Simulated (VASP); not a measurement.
Write the native input for VASP 6.6.1 that does the following.

| Item | Value |
| --- | --- |
| Task | single point |
| Functional | PBEsol |
| Dispersion | D3(BJ) |
| Potentials or basis | VASP PAW PBE potentials, release 64 (Cu) |
| Cutoff | 600 eV |
| k mesh | 12 × 12 × 1 |
| Occupations | gaussian, width 0.1 eV |
| Spin | no spin polarisation |
| Dipole correction | no |
| Further INCAR settings | ALGO = Normal; EDIFF = 1e-06; NBANDS = 42 |

The structure of Cu lies in POSCAR:

```
Cu
1.0
    2.5036582226      0.0000000000      0.0000000000
   -1.2518291113      2.1682316232      0.0000000000
    0.0000000000      0.0000000000     24.5755892700
Cu
6
Direct
    0.0000000000      0.0000000000      0.3737644500
    0.6666666700      0.3333333300      0.2896144200
    0.3333333300      0.6666666700      0.4579908600
    0.0000000000      0.0000000000      0.6262355500
    0.6666666700      0.3333333300      0.5420091400
    0.3333333300      0.6666666700      0.7103855800
```

One way to write it, as run:

INCAR

```
SYSTEM = Cu
PREC = Accurate ; ENCUT = 600
EDIFF = 1E-6 ; ISMEAR = 0
SIGMA = 0.1 ; LREAL = .False.
LASPH = .True. ; NELM = 120
ALGO = Normal ; ISIF = 2
LWAVE = .False. ; LCHARG = .True.
GGA = PS ; IVDW = 12
LELF = .True. ; LVHAR = .True.
NBANDS = 42 ; GGA_COMPAT = .False.
```

KPOINTS

```
Automatic mesh
0
Gamma
  12 12 1
  0 0 0
```

Potentials or basis: VASP PAW PBE potentials, release 64 (Cu).

Launch:

```bash
$ cat potpaw_PBE.64/Cu/POTCAR > POTCAR
$ mpirun -np 1 vasp_std > vasp.out
```

It gave:

```
Largest force              : 0.194 eV/Å
Band gap on the k mesh     : zero (bands 33 and 34 overlap by 5.23 eV)
Dispersion energy per atom : -0.436 eV
```

Caveat: there is no dipole correction, which matters where the two faces differ; the PAW data sets were made with another functional, which shifts forces and pressure a little.

Wall time 3.5 min on 1 thread of Intel Xeon 8481C, with other jobs on the host, peak memory 0.3 GiB.
